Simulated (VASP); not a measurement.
Crystal: Si2WC3.

```xyz
6
Lattice="3.8236 0.0000 0.0000 -1.9118 3.3113 0.0000 0.0000 0.0000 8.4223" Properties=species:S:1:pos:R:3 pbc="T T T"
Si    0.0000    0.0000    2.3465
Si    0.0000    0.0000    6.0758
W     0.0000    0.0000    4.2112
C     0.0000    2.2075    4.2112
C     1.9118    1.1038    4.2112
C     0.0000    0.0000    0.0000
```

The cell was generated, and may not be a known phase.

| Property | Result |
| --- | --- |
| Program | VASP 6.6.1 |
| Task | relaxation of cell and atoms |
| Functional | PBE |
| Potentials or basis | VASP PAW PBE potentials, release 64 (Si, W_sv, C) |
| Cutoff | 600 eV |
| k mesh | 5 × 5 × 2 |
| Occupations | gaussian, width 0.2 eV |
| Spin | no spin polarisation |

At the start: pressure 24.8 GPa; volume 17.77 Å³/atom.

Q: Where does the relaxation end?

A: Over 15 steps the energy falls by 1928.8 meV/atom and the volume is 17.13 Å³/atom (-3.6 %); space group P6/mmm (No. 191, to 0.1 Å) before and after.

The path:
```csv
step,energy change (eV),largest force (eV/Å),pressure (GPa),volume (Å³)
1,0.0000,19.7508,24.77,106.64
2,-7.4252,2.9888,-11.47,147.93
3,-7.4085,3.0037,-11.61,147.25
4,-7.3905,3.0166,-11.77,146.46
5,-7.9240,2.6664,-15.17,126.81
6,-8.5103,3.6087,-12.33,116.79
7,-8.1494,6.1115,-6.24,111.73
8,-8.5515,3.8084,-11.81,116.07
9,-11.4882,1.2632,2.29,99.78
10,-11.5041,0.4751,4.50,98.69
11,-11.5046,0.7321,3.80,99.03
12,-11.5407,1.1073,0.92,103.10
13,-11.5629,0.3721,1.86,101.54
14,-11.5584,0.3823,-2.08,104.37
15,-11.5725,0.0160,0.03,102.80
```

Final structure:
```xyz
6
Lattice="3.7774 0.0000 0.0000 -1.8887 3.2714 0.0000 0.0000 0.0000 8.3188" Properties=species:S:1:pos:R:3 pbc="T T T"
Si    0.0000    0.0000    1.6861
Si    0.0000    0.0000    6.6327
W     0.0000    0.0000    4.1594
C     0.0000    2.1809    4.1594
C     1.8887    1.0905    4.1594
C     0.0000    0.0000    0.0000
```

Caveat: the k points lie up to 0.38 Å⁻¹ apart in the final cell, too coarse for converged energies and pressures of a metal.

Cost: the PBE cell relaxation behind this (6 atoms in its input) needed 7.3 min of wall time on one MPI rank of Intel Xeon 8481C. Command: `mpirun -np 1 vasp_std > vasp.out`. The host was shared, so the time is rough.
